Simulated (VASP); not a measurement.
# Ba8Zr8HO24 (a cell with a defect) in VASP: notebook, part 2 of 2

VASP 6.6.1. The steps go on from the part before.

### 3 Single point, PBE

File INCAR:

```
SYSTEM = Ba8Zr8HO24
PREC = Accurate
ENCUT = 520
EDIFF = 1E-6
ISMEAR = 0
SIGMA = 0.02
LREAL = Auto
LASPH = .TRUE.
NELM = 100
ALGO = Normal
ISIF = 2
LWAVE = .FALSE.
LCHARG = .FALSE.
GGA = PE
NBANDS = 186
NELECT = 320.0
LUSENCCL = .FALSE.
```

File KPOINTS:

```
Automatic mesh
0
Gamma
  2 2 2
  0.5 0.5 0.5
```

File POSCAR:

```
Ba8Zr8HO24
1.0
    0.0000000000      0.0000000000     -8.4543252743
    0.0000000000     -8.4543252743      0.0000000000
   -8.4543252743      0.0000000000      0.0000000000
Ba Zr O H
8 8 24 1
Direct
    0.4957251897     -0.0000049679      0.5025545933
    1.0025442274     -0.0000033119      0.4995629885
    0.4957237703      0.4999941288      0.5050937670
    1.0048877615      0.4999950750      0.5051162407
    0.4866678140      0.0000001183      0.9912975581
    1.0149529054     -0.0000037850      0.9919549731
    0.4938935828      0.4999942471      0.9971808189
    1.0087805618      0.4999961396      0.9946069884
    0.2501615364      0.2505775365      0.2499253260
    0.7508268010      0.2639241959      0.2520832746
    0.2501622461      0.7494129684      0.2499272185
    0.7508273924      0.7360518785      0.2520952212
    0.2504971043      0.2505977628      0.7477949801
    0.7505456431      0.2478398846      0.7533782760
    0.2504972226      0.7493935701      0.7477985285
    0.7505455248      0.7521602013      0.7533822976
    0.2504896525      0.2574838239     -0.0011329112
    0.7501212450      0.2144362727      0.0041572803
    0.2504918999      0.7425024229     -0.0011301907
    0.7501169868      0.7855793082      0.0041719474
    0.2508549093      0.2419263435      0.4996237858
    0.7506727970      0.2683265579      0.4984883906
    0.2508518340      0.7580590753      0.4996266246
    0.7506735066      0.7316618180      0.4984972618
    0.2372279200      0.4999924728      0.2571572455
    0.7655063876      0.4999927094      0.2200305689
    0.2632879535      0.9999926340      0.2407477751
    0.7386603658      0.9999939351      0.2659092153
    0.2551405263      0.4999935374      0.7407977333
    0.7455477280      0.4999962579      0.7750283775
    0.2464478160      0.9999936986      0.7562641361
    0.7553423594      0.9999947631      0.7249678480
   -0.0008163869      0.2379222392      0.2510245266
    0.5020095469      0.2654339557      0.2506249678
   -0.0008186342      0.7620570289      0.2510348172
    0.5020083640      0.7345451941      0.2506373875
    0.0004045267      0.2553871456      0.7508115425
    0.5004780231      0.2449143998      0.7501352023
    0.0004034621      0.7446004023      0.7508200589
    0.5004786145      0.7550731481      0.7501413530
    0.7506316346     -0.0000518078      0.1503542812
```

Potentials or basis: VASP PAW PBE potentials, release 64 (Ba_sv, Zr_sv, O, H).

On the command line:

```
$ cat potpaw_PBE.64/Ba_sv/POTCAR potpaw_PBE.64/Zr_sv/POTCAR potpaw_PBE.64/O/POTCAR potpaw_PBE.64/H/POTCAR > POTCAR
$ mpirun -np 1 vasp_std > vasp.out
```

OUTCAR:

```text
SYSTEM = Ba8Zr8HO24
   PREC = Accurate
   ENCUT = 520
   EDIFF = 1E-6
   ISMEAR = 0
   LREAL = Auto
   LASPH = .TRUE.
   NELM = 100
   ISIF = 2
   GGA = PE
   NELECT = 320.0

 ion  position               nearest neighbor table
   1  0.496  1.000  0.503-  28 2.87  32 2.89  21 2.91  23 2.91  38 2.94  40 2.94  27 2.96  31 3.01
                            36 3.09  34 3.09  22 3.13  24 3.13  13 3.62  15 3.62  11 3.66   9 3.66
   2  0.003  1.000  0.500-  32 2.83  33 2.91  35 2.91  21 2.93  23 2.93  28 2.98  31 2.99  37 3.03
                            39 3.03  27 3.11  22 3.11  24 3.11  13 3.65  15 3.65   9 3.65  11 3.65
   3  0.496  0.500  0.505-  29 2.85  22 2.91  24 2.91  36 2.93  34 2.93  38 2.99  40 2.99  21 3.01
                            23 3.01  25 3.03  30 3.11  26 3.32  13 3.60  15 3.60  12 3.63  10 3.63
   4  0.005  0.500  0.505-  25 2.87  29 2.91  24 2.91  22 2.91  37 2.93  39 2.93  23 3.01  21 3.01
                            35 3.09  33 3.09  26 3.15  30 3.16  13 3.60  15 3.60  12 3.63  10 3.63
   5  0.487  0.000  0.991-  41 2.61  27 2.83  31 2.84  20 2.87  18 2.87  38 2.91  40 2.91  17 2.95
                            19 2.95  34 3.14  36 3.14  28 3.15  32 3.20  13 3.57  15 3.57   9 3.64
   6  0.015  1.000  0.992-  41 2.61  31 2.79  20 2.88  18 2.88  17 2.95  19 2.95  27 2.97  39 2.97
                            37 2.97  33 2.98  35 2.98  32 3.15  28 3.29  15 3.57  13 3.57   9 3.63
   7  0.494  0.500  0.997-  30 2.84  19 2.90  17 2.90  34 2.92  36 2.92  29 2.96  26 2.97  40 3.00
[... 994 lines left out ...]
------------------------ aborting loop because EDIFF is reached ----------------------------------------

  FORCE on cell =-STRESS in cart. coord.  units (eV):
  Direction    XX          YY          ZZ          XY          YZ          ZX
  --------------------------------------------------------------------------------------
  -------------------------------------------------------------------------------------
  Total       -5.3281741      0.5777001     -1.1223318     -0.0030227      0.0002146     -0.4813871
  in kB      -14.1270710      1.5317085     -2.9757401     -0.0080144      0.0005690     -1.2763453
  external PRESSURE =      -5.1903675 kB  Pullay stress =       0.0000000 kB

 VOLUME and BASIS-vectors are now :
 -----------------------------------------------------------------------------
  energy-cutoff  :      520.00
  volume of cell :      604.28
      direct lattice vectors                 reciprocal lattice vectors
     0.000000000  0.000000000 -8.454325274    -0.000000000 -0.000000000 -0.118282650
     0.000000000 -8.454325274  0.000000000    -0.000000000 -0.118282650 -0.000000000
    -8.454325274  0.000000000  0.000000000    -0.118282650 -0.000000000 -0.000000000

 POSITION                                       TOTAL-FORCE (eV/Angst)
 -----------------------------------------------------------------------------------
     -4.24876     -8.45428     -4.19102         0.029443      0.000042     -0.025029
     -4.22347     -8.45430     -0.02151         0.010023      0.000059      0.001986
     -4.27023     -4.22711     -4.19101        -0.002976      0.000002     -0.016611
     -4.27042     -4.22712     -0.04132         0.013077      0.000061      0.017315
     -8.38075     -0.00000     -4.11445        -0.014613      0.000054     -0.000181
     -8.38631     -8.45429     -0.12642        -0.032876     -0.000138      0.013709
[... 33 lines left out ...]
     -6.34194     -6.38363     -4.23121        -0.000044      0.005380     -0.009106
     -1.27114     -8.45389     -6.34608         0.101157     -0.000133      0.039360
 -----------------------------------------------------------------------------------
    total drift:                               -0.001874     -0.000996     -0.008731

  FREE ENERGIE OF THE ION-ELECTRON SYSTEM (eV)
  ---------------------------------------------------
  free  energy   TOTEN  =      -341.9980648617 eV

  energy  without entropy=     -341.9980648617  energy(sigma->0) =     -341.99806486
```

OSZICAR:

```text
N       E                     dE             d eps       ncg     rms          rms(c)
DAV:   1     0.297319443072E+04    0.29732E+04   -0.17186E+05  1488   0.169E+03
DAV:   2    -0.109355996754E+03   -0.30826E+04   -0.29889E+04  1832   0.434E+02
DAV:   3    -0.383243193317E+03   -0.27389E+03   -0.27264E+03  1864   0.128E+02
DAV:   4    -0.401311910805E+03   -0.18069E+02   -0.18059E+02  2184   0.287E+01
DAV:   5    -0.402475909302E+03   -0.11640E+01   -0.11639E+01  2296   0.549E+00    0.770E+01
DAV:   6    -0.341431775179E+03    0.61044E+02   -0.37769E+02  1824   0.463E+01    0.354E+01
DAV:   7    -0.341966710381E+03   -0.53494E+00   -0.35161E+01  1888   0.133E+01    0.189E+01
DAV:   8    -0.341948758020E+03    0.17952E-01   -0.30461E+00  1928   0.463E+00    0.210E+00
DAV:   9    -0.341982168964E+03   -0.33411E-01   -0.37194E-01  2128   0.146E+00    0.145E+00
DAV:  10    -0.341998621658E+03   -0.16453E-01   -0.88126E-02  1760   0.958E-01    0.440E-01
DAV:  11    -0.341997504005E+03    0.11177E-02   -0.14555E-02  1728   0.357E-01    0.127E-01
DAV:  12    -0.341997878272E+03   -0.37427E-03   -0.13203E-03  1888   0.982E-02    0.559E-02
DAV:  13    -0.341998041792E+03   -0.16352E-03   -0.42131E-04  2072   0.595E-02    0.390E-02
DAV:  14    -0.341998058512E+03   -0.16720E-04   -0.10057E-04  1992   0.319E-02    0.122E-02
DAV:  15    -0.341998064372E+03   -0.58593E-05   -0.21914E-05  1664   0.119E-02    0.512E-03
DAV:  16    -0.341998064862E+03   -0.49014E-06   -0.24372E-06  1256   0.520E-03
   1 F= -.34199806E+03 E0= -.34199806E+03  d E =-.848622E-13
```

Run time: 84 s. Hardware: 1 × NVIDIA H100 80GB with 1 thread of Intel Xeon 8481C, shared host; peak memory 1.5 GiB.

What came out:

| Quantity | Value |
| --- | --- |
| Free energy | -341.9981 eV |
| Largest force | 0.109 eV/Å |

Forces in eV/Å, atoms in the order of the input:
```
Ba   0.029  0.000 -0.025
Ba   0.010  0.000  0.002
Ba  -0.003  0.000 -0.017
Ba   0.013  0.000  0.017
Ba  -0.015  0.000  0.000
Ba  -0.033  0.000  0.014
Ba  -0.005  0.000 -0.015
Ba  -0.017  0.000  0.014
Zr   0.007  0.013 -0.006
Zr  -0.015  0.009 -0.007
Zr   0.007 -0.013 -0.006
Zr  -0.015 -0.009 -0.007
Zr  -0.001 -0.002  0.002
Zr  -0.004 -0.010  0.010
Zr   0.000  0.003  0.002
Zr  -0.004  0.011  0.010
O    0.000 -0.007 -0.007
O    0.005 -0.018  0.000
O   -0.001  0.007 -0.007
O    0.006  0.018 -0.001
O   -0.006 -0.001  0.003
O    0.002  0.018 -0.001
O   -0.006  0.001  0.003
O    0.002 -0.018 -0.001
O   -0.001  0.000 -0.034
O   -0.022  0.000  0.028
O   -0.013  0.000  0.029
O   -0.054  0.000 -0.007
O   -0.007  0.000  0.003
O    0.029  0.000 -0.010
O    0.031  0.000 -0.001
O   -0.036  0.000  0.005
O    0.008 -0.027  0.004
O   -0.003  0.036 -0.005
O    0.008  0.027  0.004
O   -0.002 -0.036 -0.006
O    0.002  0.011 -0.004
O    0.000 -0.005 -0.009
O    0.002 -0.011 -0.004
O    0.000  0.005 -0.009
H    0.101  0.000  0.039
```

Caveat: the cell carries a net charge on a neutralising background, which shifts energy and pressure; the cell is charged against a uniform background, so pressure and absolute levels hang on convention.
